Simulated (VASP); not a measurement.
**LiBr: vibrations by perturbation theory with PBE**

Crystal: LiBr.

```
Br Li
1.0
     0.00000    2.75065    2.75065
     2.75065    0.00000    2.75065
     2.75065    2.75065    0.00000
Br Li
1 1
Direct
  0.50000 0.50000 0.50000
  0.00000 0.00000 0.00000
```

| Property | Result |
| --- | --- |
| Program | VASP 6.6.1 |
| Task | vibrations by perturbation theory |
| Functional | PBE |
| Potentials or basis | VASP PAW PBE potentials, release 64 (Br, Li_sv) |
| Cutoff | 750 eV |
| k mesh | 8 × 8 × 8 |
| Occupations | gaussian, width 0.01 eV |
| Spin | no spin polarisation |
| Dipole correction | no |
| Further INCAR settings | ALGO = Normal; EDIFF = 1e-08; IBRION = 8; NSW = 1 |

```
Electronic dielectric tensor (diagonal)                 : 3.43
Born charges (mean of the diagonal)                     : Br -1.24; Li +1.24 e
Highest phonon frequency at Γ, LO-TO splitting left out : 143 cm⁻¹
```

Phonon frequencies in cm⁻¹ (negative: imaginary):
```csv
q point,frequencies
"(0.000, 0.000, 0.000)",0 0 0 143 143 143
```

Electronic dielectric tensor:
```
3.43 0.00 0.00
0.00 3.43 0.00
0.00 0.00 3.43
```

Born effective charge tensors (e):
atom 1, Br
```
-1.24  0.00  0.00
 0.00 -1.24  0.00
 0.00  0.00 -1.24
```
atom 2, Li
```
1.24 0.00 0.00
0.00 1.24 0.00
0.00 0.00 1.24
```

Wall time 20 min on 1 thread of Intel Xeon 8259CL, on a shared host, peak memory 0.31 GiB.
